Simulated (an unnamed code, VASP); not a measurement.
## Two plane-wave programs on TeWO

File POSCAR:

```
TeWO
1.0
    3.1729582905      0.0000000000      0.0000000000
   -1.5864791453      2.7478624847      0.0000000000
    0.0000000000      0.0000000000     30.6454919224
W O Te
1 1 1
Direct
    0.3333333333      0.6666666667      0.3033886497
    0.6666666667      0.3333333333      0.3381098447
    0.6666666667      0.3333333333      0.2395446316
```

INCAR.step1

```
PREC = Accurate
ENCUT = 520
ISMEAR = 0
SIGMA = 0.01
LREAL = F
LASPH = T
NELM = 60
LDIPOL = T
IDIPOL = 3
DIPOL = 0.5 0.5 0.294
NBANDS = 20
GGA = PE
ALGO = Normal
EDIFF = 1E-4
LWAVE = T
LCHARG = F
```

File INCAR.step2:

```
PREC = Accurate
ENCUT = 520
EDIFF = 1E-6
ISMEAR = 0
SIGMA = 0.01
LREAL = F
LASPH = T
NELM = 60
ALGO = Normal
ISIF = 2
LWAVE = F
LCHARG = T
LDIPOL = T
IDIPOL = 3
DIPOL = 0.5 0.5 0.294
METAGGA = R2SCAN
LMIXTAU = T
LELF = T
LVHAR = T
LVACPOTAV = T
NBANDS = 20
ISTART = 1
```

Contents of KPOINTS:

```
Automatic mesh
0
Gamma
  12 12 1
```

Input for the unnamed code:

```yaml
crystal:
  lattice:
    - [3.1729582905, 0.0, 0.0]
    - [-1.5864791453, 2.7478624847, 0.0]
    - [0.0, 0.0, 30.6454919224]
  atoms:
    - { symbol: W, position: [0.3333333333, 0.6666666667, 0.3033886497] }
    - { symbol: O, position: [0.6666666667, 0.3333333333, 0.3381098447] }
    - { symbol: Te, position: [0.6666666667, 0.3333333333, 0.2395446316] }
  periodic: [true, true, false]
kpoints:
  mp_grid: { grid: [12, 12, 1] }
  band_path:
    path:
      - [0.0, 0.0, 0.0]
      - [0.5, 0.0, 0.0]
      - [0.3333333333, 0.3333333333, 0.0]
      - [0.0, 0.416667, 0.0]
      - [0.45, 0.1, 0.0]
    npoints: 1
hamiltonian:
  xc: r2scan
scf:
  occupations: { method: fixed }
  n_extra_bands: 4
output:
  forces: true
  stress: true
  eigenvalues: true
```

Alike in both runs: task single point; functional r2SCAN; k mesh 12 × 12 × 1; no spin polarisation.

|  | VASP | unnamed code |
| --- | --- | --- |
| version | VASP 6.6.1 | unnamed code |
| potentials or method | VASP PAW PBE potentials, release 64 (W_sv, O, Te) | plane waves, PAW |
| plane-wave cutoff (eV) | 520 | 500 |
| occupations | gaussian, width 0.01 eV | fixed |
| valence electrons in the cell | 26 | 36 |

|  | VASP | unnamed code | unnamed code less VASP |
| --- | --- | --- | --- |
| gap on the k mesh at the Fermi level (eV) | 0.86 | 0.86 | +0.002 |
| rms of the force components (eV/Å) | 0.055 | 0.001 | -0.0542 |

VASP's potentials were made for PBE, not for r2SCAN. Atom by atom the forces differ by 0.055 eV/Å (rms over components). VASP's potentials hold 26 valence electrons a cell and the unnamed code's 36, so a difference there can come from the potentials and not from the codes.

Neither program's run includes spin-orbit coupling.

Run times:

- unnamed code: 35 s of wall time on 2 threads of an Arm Neoverse N1, started by `dft run input.yaml --threads 2 --pin off --max-ram 2764MiB --backend cpu --events-out ev --progress --plain --runs-dir out`.

Each run was timed once on a host shared with other jobs, which can slow it. A time includes anything else that the run computed. The unnamed code was a development build. These times show the scale of the cost.
